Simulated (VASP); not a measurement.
Runs of VASP 6.6.1 on Au. The structure is that of space group Fm-3m (No. 225), or close to it. The cells are those of the table. 

```tsv
task	cell	gap on the mesh (eV)	pressure (GPa)
single point	a = 2.789 Å, angles 60.0°, 1 atom	none	(a)
single point	a = 2.940 Å, angles 60.0°, 1 atom	none	-0.2
relaxation of cell and atoms	relaxed to 7 GPa from a = 2.940 Å, angles 60.0°, 1 atom	none	7.0
single point	a = 2.921 Å, angles 60.0°, 1 atom	none	2.7
single point	a = 2.847 Å, angles 60.0°, 1 atom	none	17.7
```

Alike in all rows: level PBE; potentials or basis VASP PAW PBE potentials, release 64 (Au); no spin polarisation; k mesh 20 × 20 × 20; cutoff (eV) 500; smearing fermi-dirac 0.15 eV.

Task: Fill in the values left out.

Result: (a) 34.6.

Caveats: spin-orbit coupling is left out, which moves the levels of the heavy elements; the cell stands under pressure (at least some runs); the cell is relaxed towards a set pressure, so the run minimises the enthalpy, not the energy (at least some runs).

A k mesh can miss the band edges, and the runs leave out spin-orbit coupling on Au.

A gap of «none» marks levels without a gap at the run's occupations.

Wall times: PBE single point (4 runs), 16 to 64 s each; PBE cell relaxation, 76 s. They ran on one MPI rank of Intel Xeon 8481C. Launch command: `mpirun -np 1 vasp_std > vasp.out`. Each time covers all that its run computed. The hosts were shared with other jobs, which can slow a run.
